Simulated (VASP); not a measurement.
# Fe: single point with RPBE

Crystal: Fe.

```
CELL_PARAMETERS angstrom
0.00000 2.35578 2.35578
2.35578 0.00000 2.35578
2.35578 2.35578 0.00000
ATOMIC_POSITIONS crystal
Fe 0.12500 0.12500 0.12500
Fe 0.87500 0.87500 0.87500
```

This isn't the form of Fe at room conditions, which is bcc.

```yaml
Program: VASP 6.6.1
Task: single point
Functional: RPBE
Potentials_or_basis: VASP PAW PBE potentials, release 64 (Fe_sv)
Cutoff: 690 eV
k_mesh: 12 × 12 × 12
Occupations: fermi-dirac, width 0.1 eV
Spin: no spin polarisation
```

- Pressure: 23.0 GPa
- Band gap on the k mesh: zero (bands 16 and 17 overlap by 0.76 eV)

Levels at points of the mesh, in eV from the Fermi level:
```tsv
k point	band 13	band 14	band 15	band 16	band 17	band 18	band 19	band 20
(0.00, 0.00, 0.00)	-2.75	-2.75	-0.44	-0.44	-0.44	1.44	1.44	15.21
(0.50, 0.00, 0.00)	-2.79	-2.79	-1.21	0.21	0.21	1.15	1.15	2.84
(0.50, 0.50, 0.00)	-1.40	-1.40	-0.86	-0.86	1.38	1.38	3.03	3.03
```

Wall time 33 s on 1 thread of AMD EPYC 9R45 96-Core Processor (Zen 5), with other jobs on the host, peak memory 0.16 GiB.

Caveat: the cell stands under pressure; the PAW data sets were made with another functional, which shifts forces and pressure a little; the run has no spin polarisation. Spin polarisation is off, so any magnetic state and its effect on volume and gap are missing.
